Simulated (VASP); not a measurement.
The system is LiCuCl3.

```xyz
10
Lattice="6.7241 0.0000 0.0000 -3.3620 5.8232 0.0000 0.0000 0.0000 5.6482" Properties=species:S:1:pos:R:3 pbc="T T T"
Li    0.0000    3.8821    4.2362
Li    3.3620    1.9411    1.4121
Cu    0.0000    0.0000    0.0000
Cu    0.0000    0.0000    2.8241
Cl    3.3620    3.8821    4.2362
Cl    1.6810    0.9705    4.2362
Cl    5.0431    0.9705    4.2362
Cl    0.0000    1.9411    1.4121
Cl    1.6810    4.8527    1.4121
Cl   -1.6810    4.8527    1.4121
```

| Property | Result |
| --- | --- |
| Program | VASP 6.6.1 |
| Task | relaxation of cell and atoms |
| Functional | PBE |
| Potentials or basis | VASP PAW PBE potentials, release 64 (Li_sv, Cu, Cl) |
| Cutoff | 600 eV |
| k mesh | 6 × 6 × 8 |
| Occupations | gaussian, width 0.1 eV |
| Spin | collinear spin |
| Starting moments | [0.0, 0.0, 0.22, 0.22, 0.0, 0.0, 0.0, 0.0, 0.0, 0.0] μB |

At the start: pressure 0.6 GPa; volume 22.12 Å³/atom.

Question: Where does the relaxation end?

Answer: Over 10 steps the energy falls by 7.0 meV/atom and the volume is 21.97 Å³/atom (-0.7 %); space group P6_3/mmc (No. 194, to 0.1 Å) before and after; moment 0.00 μB per cell.

Step by step:
```
step  energy change (eV)  largest force (eV/Å)  pressure (GPa)  volume (Å³)
   1              0.0000                0.3066            0.59       221.16
   2             -0.0350                0.0880           -0.29       223.79
   3             -0.0387                0.0151           -0.68       225.10
   4             -0.0570                0.0226           -0.46       222.84
   5             -0.0694                0.0439           -0.06       219.06
   6             -0.0694                0.0448           -0.04       218.94
   7             -0.0699                0.0075            0.07       218.79
   8             -0.0699                0.0053            0.08       218.77
   9             -0.0702                0.0016            0.03       219.24
  10             -0.0703                0.0004           -0.01       219.66
```

Final structure:
```
Li Cu Cl
1.0
     6.58962    0.00000    0.00000
    -3.29481    5.70678    0.00000
     0.00000    0.00000    5.84126
Li Cu Cl
2 2 6
Direct
  0.33333 0.66667 0.75000
  0.66667 0.33333 0.25000
  0.00000 0.00000 0.00000
  0.00000 0.00000 0.50000
  0.83067 0.66133 0.75000
  0.33867 0.16933 0.75000
  0.83067 0.16933 0.75000
  0.16933 0.33867 0.25000
  0.66133 0.83067 0.25000
  0.16933 0.83067 0.25000
```

Caveat: the cutoff is under 1.25 times the usual one of these potentials, so pressure, stress and relaxed cells hold a basis-set (Pulay) error.

The PBE cell relaxation behind this (10 atoms in its input) took 59 min on 4 MPI ranks of Intel Xeon 6975P-C (Granite Rapids). Launch command: `mpirun -np 4 vasp_std > vasp.out`. The host was shared with other jobs, which can slow a run.
